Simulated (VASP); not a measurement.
A run of VASP 6.6.1:

Contents of INCAR:

```
SYSTEM = Si62P
PREC = Accurate
ENCUT = 520
EDIFF = 1E-6
ISMEAR = 0
SIGMA = 0.02
LREAL = Auto
LASPH = .True.
NELM = 80
ALGO = Normal
ISIF = 2
LWAVE = .False.
LCHARG = .True.
GGA = PE
LELF = .True.
LVHAR = .True.
NBANDS = 164
NELECT = 254.0
```

Contents of KPOINTS:

```
regular mesh
0
Gamma
  1 1 1
  0 0 0
```

File POSCAR:

```
Si62P
1.0
   10.8600000000      0.0000000000      0.0000000000
    0.0000000000     10.8600000000      0.0000000000
    0.0000000000      0.0000000000     10.8600000000
Si P
62 1
Direct
    0.4988527987      0.0015879547      0.0026040729
    0.6258422538      0.1259356995      0.1282569432
    0.7506490218      0.2527380966      0.0026663118
    0.8806064564      0.3802952703      0.1242535388
    0.7510637752     -0.0023150033      0.2525928341
    0.8750758232      0.1262354947      0.3741725146
    0.0005757358     -0.0057725962      0.0054102846
    0.1258622348      0.1224803794      0.1265952658
    0.2516956581      0.2487153022      0.0004228541
    0.3779002197      0.3746026549      0.1265760591
    0.5060645641      0.4999364209      0.0053473385
    0.6334753742      0.6292148167      0.1285794653
    0.7458672744      0.7545831990     -0.0068129720
    0.8712992734      0.8669094345      0.1286037940
    0.2439802521     -0.0072421311      0.2532776884
    0.3761930891      0.1242651858      0.3759024200
    0.5076299221      0.2565634147      0.2533683165
    0.6447648022      0.3954793891      0.3679412426
    0.7903041917      0.5338270992      0.2494786246
    0.4996729085      0.0006962314      0.5028009058
    0.6248586951      0.1313364780      0.6226634788
    0.7520116333      0.2568140327      0.4965878575
    0.8784114869      0.3780237832      0.6245922619
    0.7482264520      0.0070809676      0.7503886788
    0.8761579633      0.1236057803      0.8804749882
    0.0055246443      0.4948250795     -0.0089745073
    0.1199418794      0.6196923752      0.1243594348
    0.2475019624      0.7497009347      0.0027501092
    0.3744985653      0.8745131262      0.1281085752
    0.0012029625      0.2502249326      0.2487526918
    0.1260296646      0.3742925310      0.3741650678
    0.2501163894      0.4991294723      0.2487864039
    0.3741024608      0.6252918243      0.3742087020
    0.5025705252      0.7493789166      0.2526398673
    0.6261857274      0.8742123260      0.3814662538
   -0.0050348603     -0.0069106549      0.4965045858
    0.1224113990      0.1208253354      0.6208838289
    0.2508651334      0.2494234884      0.4992738447
    0.3794239284      0.3779173995      0.6208844214
    0.5072010457      0.5053546837      0.4965807570
    0.6243013773      0.6338334813      0.6263740985
    0.8665396985      0.8760883295      0.6263000525
    0.2480219030      0.0007892569      0.7495237768
    0.3753233761      0.1249471830      0.8746828942
    0.4994388228      0.2523564686      0.7495962315
    0.6267279876      0.3771710627      0.8734079370
    0.7512032098      0.5037918297      0.7473723062
    0.8750960133      0.6252946526      0.8748560248
   -0.0337730493      0.7097760070      0.2496454870
    0.1047474488      0.8557089104      0.3676478632
   -0.0000383123      0.5004146914      0.4958210616
    0.1224081904      0.6220474544      0.6245890410
    0.2433391319      0.7484323031      0.4963337230
    0.3689335033      0.8754436261      0.6224971919
   -0.0010143357      0.2453181044      0.7477511855
    0.1301214338      0.3702253887      0.8667198513
    0.2550246705      0.5013585257      0.7477968683
    0.3766873366      0.6244054702      0.8804366722
    0.4932322928      0.7522307223      0.7503014498
    0.6197981757      0.8805638526      0.8699096406
   -0.0035215294      0.7491983918      0.7473095096
    0.1232278079      0.8735596031      0.8733799620
    0.7497155593      0.7505768594      0.5022590672
```

Potentials or basis: VASP PAW PBE potentials, release 64 (Si, P).

Run with:

```sh
$ cat potpaw_PBE.64/Si/POTCAR potpaw_PBE.64/P/POTCAR > POTCAR
$ mpirun -np 1 vasp_gam > vasp.out
```

Hardware: 1 thread of Oxide Virtual Turin-like Processor, on a shared host.

How long does it take, and how much memory?

Run time: 7.1 min on 1 thread of Oxide Virtual Turin-like Processor (shared host), peak memory 1.1 GiB. Counts: scf iterations 18, k points 1.
